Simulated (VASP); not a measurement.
# SnTe (Fm-3m) in VASP: notebook, part 2 of 2

VASP 6.6.1.

## Step 4: Single point, PBE

This run uses another cell than the first one, of 32.14 Å³/atom.

The input, INCAR:

```
PREC = Accurate
ENCUT = 520
EDIFF = 1E-6
ISMEAR = 0
SIGMA = 0.03
LREAL = False
LASPH = True
NELM = 60
ALGO = Normal
ISIF = 2
LWAVE = False
LCHARG = True
GGA = PE
LELF = True
LVHAR = True
NBANDS = 17
```

The input, KPOINTS:

```
Automatic mesh
0
Gamma
  10 10 10
```

The input, POSCAR:

```
SnTe
1.0
    0.0000000000      3.1795589142      3.1795589142
    3.1795589142      0.0000000000      3.1795589142
    3.1795589142      3.1795589142      0.0000000000
Sn Te
1 1
Direct
    0.0000000000      0.0000000000      0.0000000000
    0.5000000000      0.5000000000      0.5000000000
```

Potentials or basis: VASP PAW PBE potentials, release 64 (Sn_d, Te).

Started as:

```
$ cat potpaw_PBE.64/Sn_d/POTCAR potpaw_PBE.64/Te/POTCAR > POTCAR
$ mpirun -np 1 vasp_std > vasp.out
```

OUTCAR:

```text
PREC = Accurate
   ENCUT = 520
   EDIFF = 1E-6
   ISMEAR = 0
   LREAL = False
   LASPH = True
   NELM = 60
   ISIF = 2
   GGA = PE

 ion  position               nearest neighbor table
   1  0.000  0.000  0.000-   2 3.18   2 3.18   2 3.18   2 3.18   2 3.18   2 3.18
   2  0.500  0.500  0.500-   1 3.18   1 3.18   1 3.18   1 3.18   1 3.18   1 3.18

  LATTYP: Found a face centered cubic cell.
 ALAT       =     6.3591178284

  Lattice vectors:

 A1 = (   0.0000000000,   3.1795589142,   3.1795589142)
 A2 = (   3.1795589142,   0.0000000000,   3.1795589142)
 A3 = (   3.1795589142,   3.1795589142,   0.0000000000)

Analysis of symmetry for initial positions (statically):
=====================================================================
 Subroutine PRICEL returns:
 Original cell was already a primitive cell.

 Routine SETGRP: Setting up the symmetry group for a
 face centered cubic supercell.

 Subroutine GETGRP returns: Found 48 space group operations
 (whereof 48 operations were pure point group operations)
 out of a pool of 48 trial point group operations.

The static configuration has the point symmetry O_h .

Analysis of symmetry for dynamics (positions and initial velocities):
=====================================================================
 Subroutine PRICEL returns:
 Original cell was already a primitive cell.

 Routine SETGRP: Setting up the symmetry group for a
 face centered cubic supercell.

 Subroutine GETGRP returns: Found 48 space group operations
 (whereof 48 operations were pure point group operations)
 out of a pool of 48 trial point group operations.

The dynamic configuration has the point symmetry O_h .

 Subroutine INISYM returns: Found 48 space group operations
 (whereof 48 operations are pure point group operations),
 and found     1 'primitive' translations

----------------------------------------------------------------------------------------

                                     Primitive cell

  volume of cell :      64.2881

  direct lattice vectors                    reciprocal lattice vectors
     0.000000000  3.179558914  3.179558914    -0.157254517  0.157254517  0.157254517
     3.179558914  0.000000000  3.179558914     0.157254517 -0.157254517  0.157254517
     3.179558914  3.179558914  0.000000000     0.157254517  0.157254517 -0.157254517

  length of vectors
     4.496575339  4.496575339  4.496575339     0.272372812  0.272372812  0.272372812

  position of ions in fractional coordinates (direct lattice)
     0.000000000  0.000000000  0.000000000
     0.500000000  0.500000000  0.500000000

  ion indices of the primitive-cell ions
   primitive index   ion index
                 1           1
                 2           2

----------------------------------------------------------------------------------------

 KPOINTS: Automatic mesh

Automatic generation of k-mesh.
 Grid dimensions read from file:
 generate k-points for:   10   10   10

 Generating k-lattice:

  Cartesian coordinates                     Fractional coordinates (reciprocal lattice)
    -0.015725452  0.015725452  0.015725452     0.100000000  0.000000000  0.000000000
     0.015725452 -0.015725452  0.015725452     0.000000000  0.100000000  0.000000000
     0.015725452  0.015725452 -0.015725452     0.000000000  0.000000000  0.100000000

  Length of vectors
     0.027237281  0.027237281  0.027237281

  Shift w.r.t. Gamma in fractional coordinates (k-lattice)
     0.000000000  0.000000000  0.000000000

 Subroutine IBZKPT returns following result:
 ===========================================

 Found     47 irreducible k-points:

 Following reciprocal coordinates:
            Coordinates               Weight
  0.000000  0.000000  0.000000      1.000000
  0.100000  0.000000  0.000000      8.000000
  0.200000  0.000000  0.000000      8.000000
  0.300000  0.000000  0.000000      8.000000
  0.400000  0.000000  0.000000      8.000000
  0.500000  0.000000  0.000000      4.000000
[... 16 lines left out ...]
  0.300000  0.300000  0.000000      6.000000
  0.400000  0.300000  0.000000     24.000000
 [... further k-points ...]
   k-points           NKPTS =     47   k-points in BZ     NKDIM =     47   number of bands    NBANDS=     17
   number of dos      NEDOS =    301   number of ions     NIONS =      2
   total plane-waves  NPLWV =  46656
   dimension x,y,z NGX =    36 NGY =   36 NGZ =   36
   dimension x,y,z NGXF=    72 NGYF=   72 NGZF=   72
   ions per type =               1   1
   NGX,Y,Z   is equivalent  to a cutoff of  13.31, 13.31, 13.31 a.u.
   NGXF,Y,Z  is equivalent  to a cutoff of  26.62, 26.62, 26.62 a.u.
 SYSTEM =  unknown system
   PREC   = accura    normal or accurate (medium, high low for compatibility)
   ISTART =      0    job   : 0-new  1-cont  2-samecut
   ICHARG =      2    charge: 1-file 2-atom 10-const
   ISPIN  =      1    spin polarized calculation?
   LNONCOLLINEAR =      F non collinear calculations
   LSORBIT =      F    spin-orbit coupling
   LASPH  =      T    aspherical Exc in radial PAW
   ENCUT  =  520.0 eV  38.22 Ry    6.18 a.u.   8.36  8.36  8.36*2*pi/ulx,y,z
   NELM   =     60;   NELMIN=  2; NELMDL= -5     # of ELM steps
   EDIFF  = 0.1E-05   stopping-criterion for ELM
   LREAL  =      F    real-space projection
   EDIFFG = 0.1E-04   stopping-criterion for IOM
   NSW    =      0    number of steps for IOM
   IBRION =     -1    ionic relax: 0-MD 1-quasi-New 2-CG
   NFREE  =      0    steps in history (QN), initial steepest desc. (CG)
   ISIF   =      2    stress and relaxation
   ISYM   =      2    0-nonsym 1-usesym 2-fastsym
   POTIM  = 0.5000    time-step for ionic-motion
   TEBEG  =    0.0;   TEEND  =   0.0 temperature during run
   PSTRESS=    0.0 pullay stress
   NELECT =      20.0000    total number of electrons
   NUPDOWN=      -1.0000    fix difference up-down
   EMIN   =  10.00;   EMAX   =-10.00  energy-range for DOS
   EFERMI =   0.00;   METHOD = LEGACY
   ISMEAR =     0;   SIGMA  =   0.03  broadening in eV -4-tet -1-fermi 0-gaus
   EFERMI_NEDOS =   21; number of points for ismear=-14 and -15
   IALGO  =     38    algorithm
   IMIX   =      4    mixing-type and parameters
     AMIX     =   0.40;   BMIX     =  1.00
     AMIX_MAG =   1.60;   BMIX_MAG =  1.00
  volume/ion in A,a.u.               =      32.14       216.92
  Fermi-wavevector in a.u.,A,eV,Ry     =   1.109280  2.096236 16.742006  1.230503
  Thomas-Fermi vector in A             =   2.245818
   LORBIT       =      0    0 simple, 1 ext, 2 COOP (PROOUT), +10 PAW based schemes
   GGA     = PE    functional components
   LHFCALC =     F    Hartree Fock is set to
   AEXX    =    0.0000 exact exchange contribution
   IVDW    =     0    specifies the selected vdW correction
   LEPSILON=     F    determine dielectric tensor
   LRPA    =     F    only Hartree local field effects (RPA)
 non-spin polarized calculation
 Gauss-broadening in eV      SIGMA  =   0.03
  energy-cutoff  :      520.00
  volume of cell :       64.29
 maximum number of plane-waves:      1759
 NGX is ok and might be reduce to    36

 number of electron      20.0000001 magnetization

 Free energy of the ion-electron system (eV)
  ---------------------------------------------------
  ext. energy  EPLUGINS =         0.00000000
  ---------------------------------------------------
  free energy    TOTEN  =        -7.56010200 eV

  energy without entropy =       -7.55997540  energy(sigma->0) =       -7.56003870

 E-fermi :   6.6588     XC(G=0):  -9.3723

 val. band max:        6.6509806545   @ k =   0.5000   0.0000   0.0000
 cond. band min:       6.6665348658   @ k =   0.5000   0.0000   0.0000
 fundamental gap:      0.0155542114
 Fermi energy:         6.6587577601

 k-point     1 :       0.0000    0.0000    0.0000
  band No.  band energies     occupation
      1     -15.2715      2.00000
      2     -15.2715      2.00000
      3     -15.2673      2.00000
      4     -15.2673      2.00000
      5     -15.2673      2.00000
      6      -5.9839      2.00000
[... 9 lines left out ...]
     16      11.4209      0.00000
     17      13.4583      0.00000

 k-point     2 :       0.1000    0.0000    0.0000
  band No.  band energies     occupation
      1     -15.2719      2.00000
      2     -15.2719      2.00000
      3     -15.2671      2.00000
      4     -15.2668      2.00000
      5     -15.2668      2.00000
      6      -5.9028      2.00000
[... 9 lines left out ...]
     16      11.6248      0.00000
     17      14.0842      0.00000
[... 421 lines left out ...]
 k-point    24 :       0.4000    0.3000    0.0000
  band No.  band energies     occupation
      1     -15.2825      2.00000
      2     -15.2694      2.00000
      3     -15.2689      2.00000
      4     -15.2600      2.00000
      5     -15.2597      2.00000
      6      -4.8568      2.00000
[... 9 lines left out ...]
     16      15.7788      0.00000
     17      16.2159      0.00000

 [... further k-points ...]
[... 5 lines left out ...]
  --------------------------------------------------------------------------------------
  -------------------------------------------------------------------------------------
  Total        0.3750461      0.3750461      0.3750461      0.0000000      0.0000000      0.0000000
  in kB        9.3468356      9.3468356      9.3468356      0.0000000      0.0000000      0.0000000
  external PRESSURE =       9.3468356 kB  Pullay stress =       0.0000000 kB

 VOLUME and BASIS-vectors are now :
 -----------------------------------------------------------------------------
  energy-cutoff  :      520.00
  volume of cell :       64.29
      direct lattice vectors                 reciprocal lattice vectors
     0.000000000  3.179558914  3.179558914    -0.157254517  0.157254517  0.157254517
     3.179558914  0.000000000  3.179558914     0.157254517 -0.157254517  0.157254517
     3.179558914  3.179558914  0.000000000     0.157254517  0.157254517 -0.157254517

 POSITION                                       TOTAL-FORCE (eV/Angst)
 -----------------------------------------------------------------------------------
      0.00000      0.00000      0.00000        -0.000000      0.000000     -0.000000
      3.17956      3.17956      3.17956         0.000000      0.000000      0.000000
 -----------------------------------------------------------------------------------
    total drift:                               -0.000000      0.000000      0.000000

  FREE ENERGIE OF THE ION-ELECTRON SYSTEM (eV)
  ---------------------------------------------------
  free  energy   TOTEN  =        -7.5601020010 eV

  energy  without entropy=       -7.5599753962  energy(sigma->0) =       -7.56003870
```

stdout:

```text
POSCAR found type information on POSCAR SnTe
 POSCAR found :  2 types and       2 ions
 scaLAPACK will be used
 LDA part: xc-table for (Slater+PW92), standard interpolation
 POSCAR, INCAR and KPOINTS ok, starting setup
 FFT: planning ... GRIDC
 FFT: planning ... GRID_SOFT
 FFT: planning ... GRID
 WAVECAR not read
 entering main loop
```

It took 24 s on 1 thread of Intel Xeon 6975P-C (Granite Rapids), shared host; peak memory 0.22 GiB.

What came out:

| Quantity | Value |
| --- | --- |
| Free energy | -7.5601 eV |
| Pressure | 0.9 GPa |
| Band gap on the k mesh | 0.02 eV |

Levels at points of the mesh, in eV from the valence-band top:
```csv
k point,band 6,band 7,band 8,band 9,band 10,band 11,band 12,band 13,band 14,band 15
"(0.00, 0.00, 0.00)",-12.63,-4.81,-2.10,-2.10,-2.10,3.26,3.26,3.26,4.77,4.77
"(0.50, 0.00, 0.00)",-11.42,-8.22,-1.77,-1.77,0.00,0.02,0.38,0.38,7.69,8.64
"(0.50, 0.50, 0.00)",-11.15,-6.48,-5.42,-3.64,-3.64,2.25,4.76,4.76,6.16,8.90
```

Caveat: semilocal functionals underestimate gaps, and a narrow one can read as zero; spin-orbit coupling is left out, which moves the levels of the heavy elements. A k mesh can miss the band edges.

## Step 5: The runs side by side

```csv
cell,gap on the mesh (eV),pressure (GPa)
"a = 4.421 Å, angles 60.0°, 2 atoms",0.17,3.5
"a = 4.458 Å, angles 60.0°, 2 atoms",0.09,2.1
"a = 4.497 Å, angles 60.0°, 2 atoms",0.02,0.9
```

Alike in all rows: task single point; level PBE; potentials or basis VASP PAW PBE potentials, release 64 (Sn_d, Te); no spin polarisation; k mesh 10 × 10 × 10; cutoff (eV) 520; smearing gaussian 0.03 eV.

Caveats: semilocal functionals underestimate gaps, and a narrow one can read as zero; spin-orbit coupling is left out, which moves the levels of the heavy elements; the cell stands under pressure (at least some runs).

Total energies depend on the potentials used, so only differences within one code and one set of settings carry meaning.
